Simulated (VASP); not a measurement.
Ni, 1 atom in the cell. It takes space group Im-3m (No. 229, cubic). The conventional cell has a = 2.822 Å, b = 2.822 Å, c = 2.822 Å, α = 90.00°, β = 90.00°, γ = 90.00°. Within 3.2 Å of Ni (site symmetry m-3m) lie 14 Ni at 2.44 to 2.82 Å. This isn't the form of Ni at room conditions, which is fcc.

```yaml
Program: VASP 6.6.1
Task: single point
Functional: HSE06
Potentials_or_basis: VASP PAW PBE potentials, release 64 (Ni)
Cutoff: 520 eV
k_mesh: 8 × 8 × 8
Occupations: fermi-dirac, width 0.05 eV
Spin: collinear spin, ferromagnetic start
Starting_moments: "[1.0] μB"
Dipole_correction: no
Grid_for_exact_exchange_PRECFOCK: Normal
Further_INCAR_settings: ALGO = Normal; EDIFF = 1e-06; NBANDS = 15
Share_of_exact_exchange: 0.25
Screening_parameter: 0.2079 1/Å
```

Potentials or basis: VASP PAW PBE potentials, release 64 (Ni).

The run is started by

```bash
$ cat potpaw_PBE.64/Ni/POTCAR > POTCAR
$ cp INCAR.step1 INCAR
$ mpirun -np 2 vasp_std > vasp.out
$ cp INCAR.step2 INCAR
$ mpirun -np 2 vasp_std > vasp.out
```

Hardware: 2 MPI ranks on Intel(R) Xeon(R) Platinum 8488C (Sapphire Rapids) (shared host).

Task: How long does it take, and how much memory?

Result: It took 23 min on 2 MPI ranks on Intel(R) Xeon(R) Platinum 8488C (Sapphire Rapids), on a shared host, peak memory 0.22 GiB a rank. Counts: k points 29.
